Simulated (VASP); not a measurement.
# RbGe2Sb3: single point with PBE

Crystal: RbGe2Sb3.

```
Rb Ge Sb
1.0
     6.68152    0.00000    0.00000
    -3.34076    5.78637    0.00000
     0.00000    0.00000    4.06850
Rb Ge Sb
1 2 3
Direct
  0.00000 0.00000 0.00000
  0.33333 0.66667 0.00000
  0.66667 0.33333 0.00000
  0.50000 0.00000 0.50000
  0.50000 0.50000 0.50000
  0.00000 0.50000 0.50000
```

```json
{
  "Program": "VASP 6.6.1",
  "Task": "single point",
  "Functional": "PBE",
  "Potentials or basis": "VASP PAW PBE potentials, release 64 (Rb_sv, Ge_d, Sb)",
  "Cutoff": "500 eV",
  "k mesh": "3 × 3 × 4",
  "Occupations": "gaussian, width 0.1 eV",
  "Spin": "no spin polarisation",
  "Dipole correction": "no",
  "Further INCAR settings": "ALGO = Normal; EDIFF = 1e-06; NBANDS = 35"
}
```

```json
{
 "Pressure": "8.6 GPa",
 "Band gap on the k mesh": "zero (bands 26 and 27 overlap by 0.82 eV)"
}
```

Stress tensor (GPa, compression positive):
```
9.32 0.00 0.00
0.00 9.32 0.00
0.00 0.00 7.13
```

Levels at points of the mesh, in eV from the Fermi level:
```csv
k point,band 22,band 23,band 24,band 25,band 26,band 27,band 28,band 29,band 30,band 31
"(0.00, 0.00, 0.00)",-3.75,-0.28,-0.19,0.33,0.33,1.01,1.01,1.18,1.56,1.56
"(0.00, 0.00, 0.50)",-4.67,-3.09,-3.09,-0.27,-0.27,1.96,2.26,2.61,2.69,2.69
```

It took 62 s on 1 thread of Intel(R) Xeon(R) Processor (Emerald Rapids), with other jobs on the host, peak memory 0.27 GiB.

Caveat: the k points lie up to 0.39 Å⁻¹ apart, too coarse for converged energies and pressures of a metal; spin-orbit coupling is left out, which moves the levels of the heavy elements.
